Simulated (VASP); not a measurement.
# Si4B in VASP: notebook

The runs below take Si4B through relaxation of cell and atoms, with PBE.

All numbers are computed with VASP 6.6.1; they aren't measurements. Logs are shortened: lines on timing, memory, paths and dates and some standing lists are left out, and cuts for length are marked.

**1. The cell of the first run**

Symmetry: Fm-3m, No. 225, cubic system. Conventional cell: a = 8.516 Å, b = 8.516 Å, c = 8.516 Å, α = 90.00°, β = 90.00°, γ = 90.00°. Within 2.6 Å of Si (site symmetry 4mm) lie 6 Si at 1.77 to 2.51 Å. Si (site symmetry m-3m) has 6 Si at 2.49 Å within 3.3 Å. Si (site symmetry m-3m) has 6 Si at 1.77 Å within 2.4 Å. Within 4.0 Å of B (site symmetry -43m) lie 20 Si at 3.03 to 3.69 Å.

The cell was generated, and may not be a known phase.

**2. Relaxation of cell and atoms, PBE**

File INCAR:

```
SYSTEM = Si4B
PREC = Accurate
ENCUT = 500
EDIFF = 1E-7
ISMEAR = 0
SIGMA = 0.2
LREAL = .FALSE.
LASPH = .TRUE.
NELM = 120
ALGO = Normal
ISIF = 3
LWAVE = .FALSE.
LCHARG = .FALSE.
GGA = PE
IBRION = 2
NSW = 36
EDIFFG = -0.08
GGA_COMPAT = .FALSE.
NELMIN = 4
```

File KPOINTS:

```
regular mesh
0
G
  3 3 3
  0 0 0
```

File POSCAR:

```
Si4B
1.0
    0.0000000000      4.2577534800      4.2577534800
    4.2577534800      0.0000000000      4.2577534800
    4.2577534800      4.2577534800      0.0000000000
Si B
8 2
Direct
    0.2919259600      0.7080740400      0.7080740400
    0.7080740400      0.2919259600      0.2919259600
    0.7080740400      0.2919259600      0.7080740400
    0.2919259600      0.7080740400      0.2919259600
    0.7080740400      0.7080740400      0.2919259600
    0.2919259600      0.2919259600      0.7080740400
    0.0000000000      0.0000000000      0.0000000000
    0.5000000000      0.5000000000      0.5000000000
    0.2500000000      0.2500000000      0.2500000000
    0.7500000000      0.7500000000      0.7500000000
```

Potentials or basis: VASP PAW PBE potentials, release 64 (Si, B).

Launch:

```console
$ cat potpaw_PBE.64/Si/POTCAR potpaw_PBE.64/B/POTCAR > POTCAR
$ mpirun -np 1 vasp_std > vasp.out
```

OUTCAR:

```text
SYSTEM = Si4B
   PREC = Accurate
   ENCUT = 500
   EDIFF = 1E-7
   ISMEAR = 0
   LREAL = .FALSE.
   LASPH = .TRUE.
   NELM = 120
   ISIF = 3
   GGA = PE
   IBRION = 2
   NSW = 36
   EDIFFG = -0.08
   NELMIN = 4

 ion  position               nearest neighbor table
   1  0.292  0.708  0.708-   8 1.77   7 2.49   5 2.51   6 2.51   3 2.51   4 2.51
   2  0.708  0.292  0.292-   8 1.77   7 2.49   5 2.51   6 2.51   3 2.51   4 2.51
   3  0.708  0.292  0.708-   8 1.77   7 2.49   5 2.51   6 2.51   1 2.51   2 2.51
   4  0.292  0.708  0.292-   8 1.77   7 2.49   5 2.51   6 2.51   1 2.51   2 2.51
   5  0.708  0.708  0.292-   8 1.77   7 2.49   3 2.51   4 2.51   1 2.51   2 2.51
   6  0.292  0.292  0.708-   8 1.77   7 2.49   3 2.51   4 2.51   1 2.51   2 2.51
   7  0.000  0.000  0.000-   1 2.49   2 2.49   3 2.49   4 2.49   5 2.49   6 2.49
   8  0.500  0.500  0.500-   1 1.77   2 1.77   3 1.77   4 1.77   5 1.77   6 1.77
   9  0.250  0.250  0.250-
  10  0.750  0.750  0.750-

  LATTYP: Found a face centered cubic cell.
 ALAT       =     8.5155069600

  Lattice vectors:

 A1 = (   0.0000000000,   4.2577534800,   4.2577534800)
 A2 = (   4.2577534800,   0.0000000000,   4.2577534800)
 A3 = (   4.2577534800,   4.2577534800,   0.0000000000)

Analysis of symmetry for initial positions (statically):
=====================================================================
 Subroutine PRICEL returns:
 Original cell was already a primitive cell.

 Routine SETGRP: Setting up the symmetry group for a
 face centered cubic supercell.

 Subroutine GETGRP returns: Found 48 space group operations
 (whereof 48 operations were pure point group operations)
 out of a pool of 48 trial point group operations.

The static configuration has the point symmetry O_h .

Analysis of symmetry for dynamics (positions and initial velocities):
=====================================================================
 Subroutine PRICEL returns:
 Original cell was already a primitive cell.

 Routine SETGRP: Setting up the symmetry group for a
 face centered cubic supercell.

 Subroutine GETGRP returns: Found 48 space group operations
 (whereof 48 operations were pure point group operations)
 out of a pool of 48 trial point group operations.

The dynamic configuration has the point symmetry O_h .

 Subroutine INISYM returns: Found 48 space group operations
 (whereof 48 operations are pure point group operations),
 and found     1 'primitive' translations

----------------------------------------------------------------------------------------

                                     Primitive cell

  volume of cell :     154.3731

  direct lattice vectors                    reciprocal lattice vectors
[... 66 lines left out ...]
   total plane-waves  NPLWV = 110592
   dimension x,y,z NGX =    48 NGY =   48 NGZ =   48
   dimension x,y,z NGXF=    96 NGYF=   96 NGZF=   96
   ions per type =               8   2
   NGX,Y,Z   is equivalent  to a cutoff of  13.25, 13.25, 13.25 a.u.
   NGXF,Y,Z  is equivalent  to a cutoff of  26.50, 26.50, 26.50 a.u.
 SYSTEM =  Si4B
   PREC   = accura    normal or accurate (medium, high low for compatibility)
   ISTART =      0    job   : 0-new  1-cont  2-samecut
   ICHARG =      2    charge: 1-file 2-atom 10-const
   ISPIN  =      1    spin polarized calculation?
   LNONCOLLINEAR =      F non collinear calculations
   LSORBIT =      F    spin-orbit coupling
   LASPH  =      T    aspherical Exc in radial PAW
   ENCUT  =  500.0 eV  36.75 Ry    6.06 a.u.  10.98 10.98 10.98*2*pi/ulx,y,z
   NELM   =    120;   NELMIN=  4; NELMDL= -5     # of ELM steps
   EDIFF  = 0.1E-06   stopping-criterion for ELM
   LREAL  =      F    real-space projection
   EDIFFG = -.8E-01   stopping-criterion for IOM
   NSW    =     36    number of steps for IOM
   IBRION =      2    ionic relax: 0-MD 1-quasi-New 2-CG
   NFREE  =      1    steps in history (QN), initial steepest desc. (CG)
   ISIF   =      3    stress and relaxation
   ISYM   =      2    0-nonsym 1-usesym 2-fastsym
   POTIM  = 0.5000    time-step for ionic-motion
   TEBEG  =    0.0;   TEEND  =   0.0 temperature during run
   PSTRESS=    0.0 pullay stress
   NELECT =      38.0000    total number of electrons
   NUPDOWN=      -1.0000    fix difference up-down
   EMIN   =  10.00;   EMAX   =-10.00  energy-range for DOS
   EFERMI =   0.00;   METHOD = LEGACY
   ISMEAR =     0;   SIGMA  =   0.20  broadening in eV -4-tet -1-fermi 0-gaus
   EFERMI_NEDOS =   21; number of points for ismear=-14 and -15
   IALGO  =     38    algorithm
   IMIX   =      4    mixing-type and parameters
     AMIX     =   0.40;   BMIX     =  1.00
     AMIX_MAG =   1.60;   BMIX_MAG =  1.00
  volume/ion in A,a.u.               =      15.44       104.18
  Fermi-wavevector in a.u.,A,eV,Ry     =   1.025996  1.938851 14.322405  1.052667
  Thomas-Fermi vector in A             =   2.159865
   LORBIT       =      0    0 simple, 1 ext, 2 COOP (PROOUT), +10 PAW based schemes
   GGA     = PE    functional components
   LHFCALC =     F    Hartree Fock is set to
   AEXX    =    0.0000 exact exchange contribution
   IVDW    =     0    specifies the selected vdW correction
   LEPSILON=     F    determine dielectric tensor
   LRPA    =     F    only Hartree local field effects (RPA)
 conjugate gradient relaxation of ions
 non-spin polarized calculation
 Gauss-broadening in eV      SIGMA  =   0.20
  energy-cutoff  :      500.00
  volume of cell :      154.37
 maximum number of plane-waves:      3944
 NGX is ok and might be reduce to    48

--------------------------------------- Ionic step        1  -------------------------------------------

 number of electron      37.9999997 magnetization

 Free energy of the ion-electron system (eV)
  ---------------------------------------------------
  ext. energy  EPLUGINS =         0.00000000
  ---------------------------------------------------
  free energy    TOTEN  =       -23.32874523 eV

  energy without entropy =      -23.16079740  energy(sigma->0) =      -23.24477132

 E-fermi :   7.4115     XC(G=0): -10.2884

 val. band max:        7.3914124037   @ k =  -0.3333   0.3333   0.0000
 cond. band min:       7.4119792166   @ k =   0.3333   0.3333   0.0000
 fundamental gap:      0.0205668129
 Fermi energy:         7.4114669412
[... 357 lines left out ...]
     24       3.6241      0.00019
     25       4.8023      0.00000

[... ionic steps 4 to 7 ...]

--------------------------------------- Ionic step        8  -------------------------------------------

 number of electron      38.0000002 magnetization

------------------------ aborting loop because EDIFF is reached ----------------------------------------
[... 83 lines left out ...]
--------------------------------------- Ionic step       10  -------------------------------------------

 number of electron      37.9999999 magnetization

 Free energy of the ion-electron system (eV)
  ---------------------------------------------------
  ext. energy  EPLUGINS =         0.00000000
  ---------------------------------------------------
  free energy    TOTEN  =       -40.17046214 eV

  energy without entropy =      -39.97207424  energy(sigma->0) =      -40.07126819

 E-fermi :   5.1100     XC(G=0):  -9.6439

 val. band max:        5.0753484148   @ k =  -0.3333   0.3333   0.0000
 cond. band min:       5.1136740589   @ k =   0.3333   0.0000   0.0000
 fundamental gap:      0.0383256441
 Fermi energy:         5.1099743051
[... 147 lines left out ...]
  FREE ENERGIE OF THE ION-ELECTRON SYSTEM (eV)
  ---------------------------------------------------
  free  energy   TOTEN  =       -40.1704621444 eV

  energy  without entropy=      -39.9720742353  energy(sigma->0) =      -40.07126819

 reached required accuracy - stopping structural energy minimisation
```

CONTCAR:

```text
Si4B
   1.00000000000000
    -0.0000000000000000    4.5483121609778605    4.5483121609778605
     4.5483121609778605    0.0000000000000000    4.5483121609778605
     4.5483121609778605    4.5483121609778605    0.0000000000000000
  Si              B
     8     2
Direct
     0.2502867595462093    0.7497132404537907    0.7497132404537907
     0.7497132404537907    0.2502867595462093    0.2502867595462093
     0.7497132404537907    0.2502867595462093    0.7497132404537907
     0.2502867595462093    0.7497132404537907    0.2502867595462093
     0.7497132404537907    0.7497132404537907    0.2502867595462093
     0.2502867595462093    0.2502867595462093    0.7497132404537907
     0.0000000000000000    0.0000000000000000    0.0000000000000000
     0.5000000000000000    0.5000000000000000    0.5000000000000000
     0.2500000000000000    0.2500000000000000    0.2500000000000000
     0.7500000000000000    0.7500000000000000    0.7500000000000000

  0.00000000E+00  0.00000000E+00  0.00000000E+00
  0.00000000E+00  0.00000000E+00  0.00000000E+00
  0.00000000E+00  0.00000000E+00  0.00000000E+00
  0.00000000E+00  0.00000000E+00  0.00000000E+00
  0.00000000E+00  0.00000000E+00  0.00000000E+00
  0.00000000E+00  0.00000000E+00  0.00000000E+00
  0.00000000E+00  0.00000000E+00  0.00000000E+00
  0.00000000E+00  0.00000000E+00  0.00000000E+00
  0.00000000E+00  0.00000000E+00  0.00000000E+00
  0.00000000E+00  0.00000000E+00  0.00000000E+00
```

Wall time 4.1 min (1 thread of Intel Xeon 8481C, shared host); peak memory 0.32 GiB.

Results:

| Property | Result |
| --- | --- |
| Free energy | -40.1705 eV |
| Relaxed volume | 18.82 Å³/atom |
| Relaxed cell | a = 6.432 Å, b = 6.432 Å, c = 6.432 Å, α = 60.00°, β = 60.00°, γ = 60.00° |
| Space group after relaxing (to 0.1 Å) | Pm-3m (No. 221) |
| Energy gained by relaxing | 1684.2 meV/atom |
| Ionic steps | 10 |
| Pressure after relaxing | 0.1 GPa |
| Largest force after relaxing | 0.045 eV/Å |
| Band gap on the k mesh | zero (bands 19 and 20 overlap by 0.66 eV) |

Forces on the atoms (eV/Å):
```
Si   0.045  0.000  0.000
Si  -0.045  0.000  0.000
Si   0.000  0.045  0.000
Si   0.000 -0.045  0.000
Si   0.000  0.000  0.045
Si   0.000  0.000 -0.045
Si   0.000  0.000  0.000
Si   0.000  0.000  0.000
B    0.000  0.000  0.000
B    0.000  0.000  0.000
```

The path:
```tsv
step	energy change (eV)	largest force (eV/Å)	pressure (GPa)	volume (Å³)
1	0.0000	16.3724	49.36	154.37
2	-9.0121	3.9958	1.65	286.87
3	-11.1716	3.1683	-0.79	266.05
4	-12.8297	2.6350	-2.59	249.70
5	-16.7389	0.2830	-2.57	198.23
6	-16.6584	1.0392	1.48	185.76
7	-16.8166	0.0869	-1.48	193.60
8	-16.8196	0.2087	-1.11	192.38
9	-16.8405	0.0866	-0.19	189.15
10	-16.8417	0.0447	0.11	188.18
```

Final structure:
```
Si B
1.0
     0.00000    4.54831    4.54831
     4.54831    0.00000    4.54831
     4.54831    4.54831    0.00000
Si B
8 2
Direct
  0.25029 0.74971 0.74971
  0.74971 0.25029 0.25029
  0.74971 0.25029 0.74971
  0.25029 0.74971 0.25029
  0.74971 0.74971 0.25029
  0.25029 0.25029 0.74971
  0.00000 0.00000 0.00000
  0.50000 0.50000 0.50000
  0.25000 0.25000 0.25000
  0.75000 0.75000 0.75000
```

Levels at points of the mesh, in eV from the Fermi level:
| k point | band 14 | band 15 | band 16 | band 17 | band 18 | band 19 | band 20 | band 21 | band 22 | band 23 |
| --- | --- | --- | --- | --- | --- | --- | --- | --- | --- | --- |
| (0.00, 0.00, 0.00) | -3.66 | -3.66 | 0.57 | 0.62 | 0.62 | 0.62 | 2.03 | 2.03 | 2.28 | 2.28 |

Caveat: the k points lie up to 0.40 Å⁻¹ apart in the final cell, too coarse for converged energies and pressures of a metal; the volume moved by over 15 % at a fixed basis, so the end points are rough; the relaxation stopped at a loose force limit of 0.08 eV/Å, so its end isn't a converged minimum.

**3. Relaxation of cell and atoms, PBE**

This run uses another cell than the first one, of 15.10 Å³/atom.

File INCAR:

```
PREC = Accurate
ENCUT = 500
EDIFF = 1E-7
ISMEAR = 0
SIGMA = 0.2
LREAL = F
LASPH = T
NELM = 120
ALGO = Normal
ISIF = 3
LWAVE = F
LCHARG = F
GGA = PE
IBRION = 2
NSW = 36
EDIFFG = -0.08
GGA_COMPAT = F
NELMIN = 4
```

File KPOINTS:

```
Automatic mesh
0
Gamma
  3 3 3
```

File POSCAR:

```
Si4B
1.0
    0.0000000000      4.2261058600      4.2261058600
    4.2261058600      0.0000000000      4.2261058600
    4.2261058600      4.2261058600      0.0000000000
Si B
8 2
Direct
    0.8226634400      0.8226634400      0.8226634400
    0.8226634400      0.8226634400      0.5320096900
    0.8226634400      0.5320096900      0.8226634400
    0.5320096900      0.8226634400      0.8226634400
    0.1827557500      0.1827557500      0.1827557500
    0.1827557500      0.1827557500      0.4517327500
    0.1827557500      0.4517327500      0.1827557500
    0.4517327500      0.1827557500      0.1827557500
    0.5000000000      0.5000000000      0.5000000000
    0.0000000000      0.0000000000      0.0000000000
```

Potentials or basis: VASP PAW PBE potentials, release 64 (Si, B).

Launch:

```console
$ cat potpaw_PBE.64/Si/POTCAR potpaw_PBE.64/B/POTCAR > POTCAR
$ mpirun -np 1 vasp_std > vasp.out
```

Run time: 11 min. Hardware: 1 thread of Intel Xeon 8481C, shared host; peak memory 0.32 GiB.

The run converged. Its results:

| Property | Result |
| --- | --- |
| Free energy | -46.9134 eV |
| Relaxed volume | 16.20 Å³/atom |
| Relaxed cell | a = 6.119 Å, b = 6.119 Å, c = 6.119 Å, α = 60.00°, β = 60.00°, γ = 60.00° |
| Space group after relaxing (to 0.1 Å) | Fm-3m (No. 225) |
| Pressure after relaxing | 0.0 GPa |
| Largest force after relaxing | 0.021 eV/Å |
| Band gap on the k mesh | zero (bands 19 and 20 overlap by 0.27 eV) |

Forces in eV/Å, atoms in the order of the input:
```
Si  -0.003 -0.003 -0.003
Si   0.003  0.003 -0.003
Si   0.003 -0.003  0.003
Si  -0.003  0.003  0.003
Si   0.012  0.012  0.012
Si  -0.012 -0.012  0.012
Si  -0.012  0.012 -0.012
Si   0.012 -0.012 -0.012
B    0.000  0.000  0.000
B    0.000  0.000  0.000
```

Final structure:
```xyz
10
Lattice="0.0000 4.3265 4.3265 4.3265 0.0000 4.3265 4.3265 4.3265 0.0000" Properties=species:S:1:pos:R:3 pbc="T T T"
Si    7.3833    7.3833    7.3833
Si    5.5963    5.5963    7.3833
Si    5.5963    7.3833    5.5963
Si    7.3833    5.5963    5.5963
Si    1.2691    1.2691    1.2691
Si    3.0574    3.0574    1.2691
Si    3.0574    1.2691    3.0574
Si    1.2691    3.0574    3.0574
B     4.3265    4.3265    4.3265
B     0.0000    0.0000    0.0000
```

Levels at points of the mesh, in eV from the Fermi level:
| k point | band 14 | band 15 | band 16 | band 17 | band 18 | band 19 | band 20 | band 21 | band 22 | band 23 |
| --- | --- | --- | --- | --- | --- | --- | --- | --- | --- | --- |
| (0.00, 0.00, 0.00) | -3.25 | -3.25 | 0.10 | 0.10 | 0.10 | 0.25 | 1.30 | 1.30 | 1.30 | 2.08 |

Caveat: the k points lie up to 0.42 Å⁻¹ apart in the final cell.

The gap in the log of VASP goes by the Fermi energy; the results here count the filled bands.